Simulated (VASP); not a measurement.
A run of VASP 6.6.1 is set up as follows.

INCAR

```
ALGO     = Normal         # electronic algorithm
EDIFF    = 1E-7           # SCF threshold, eV
EDIFFG   = -0.08          # ionic threshold
ENCUT    = 500            # plane-wave cutoff, eV
GGA      = PE             # functional
GGA_COMPAT= F            
IBRION   = 2              # ionic algorithm
ISIF     = 3              # what is computed and relaxed
ISMEAR   = 0              # smearing method
LASPH    = T              # aspherical terms in the spheres
LCHARG   = F              # write CHGCAR
LMAXMIX  = 6              # l up to which the mixer works
LREAL    = F              # projectors in reciprocal space
LWAVE    = F              # write WAVECAR
NELM     = 200            # most SCF steps
NELMIN   = 4            
NSW      = 36             # ionic steps
PREC     = Accurate       # precision mode
SIGMA    = 0.2            # smearing width, eV
```

File KPOINTS:

```
k-points
0
Gamma
  4 4 3
```

POSCAR

```
Tb3YPb
1.0
    4.9815196700      0.0000000000      0.0000000000
   -2.4907598300      4.3141225800      0.0000000000
    0.0000000000      0.0000000000      7.2517360500
Tb Y Pb
3 1 1
Direct
    0.4705874400      0.0000000000      0.5000000000
    0.0000000000      0.4705874400      0.5000000000
    0.5294125600      0.5294125600      0.5000000000
    0.0000000000      0.0000000000      0.0000000000
    0.0000000000      0.0000000000      0.5000000000
```

Potentials or basis: VASP PAW PBE potentials, release 64 (Tb_3, Y_sv, Pb_d), 4f in core.

The run is started by

```console
$ cat potpaw_PBE.64/Tb_3/POTCAR potpaw_PBE.64/Y_sv/POTCAR potpaw_PBE.64/Pb_d/POTCAR > POTCAR
$ mpirun -np 1 vasp_std > vasp.out
```

(1) Estimate the band gap on the k mesh.

(2) Estimate the relaxed volume.

(3) Estimate the space group after relaxing (to 0.1 Å).

Answers

(1) zero (bands 26 and 27 overlap by 0.71 eV).

(2) 42.93 Å³/atom.

(3) P6/mmm (No. 191).

Caveat: the k points lie up to 0.36 Å⁻¹ apart in the final cell, too coarse for converged energies and pressures of a metal; the volume moved by over 15 % at a fixed basis, so the end points are rough; spin-orbit coupling is left out, which moves the levels of the heavy elements; the 4f electrons are frozen in the core, so they carry no moment and show no levels.

Timing: the PBE cell relaxation behind this (5 atoms in its input) took 15 min of wall time on one MPI rank of Intel Xeon 6975P-C (Granite Rapids). The host was shared, so the time is rough.
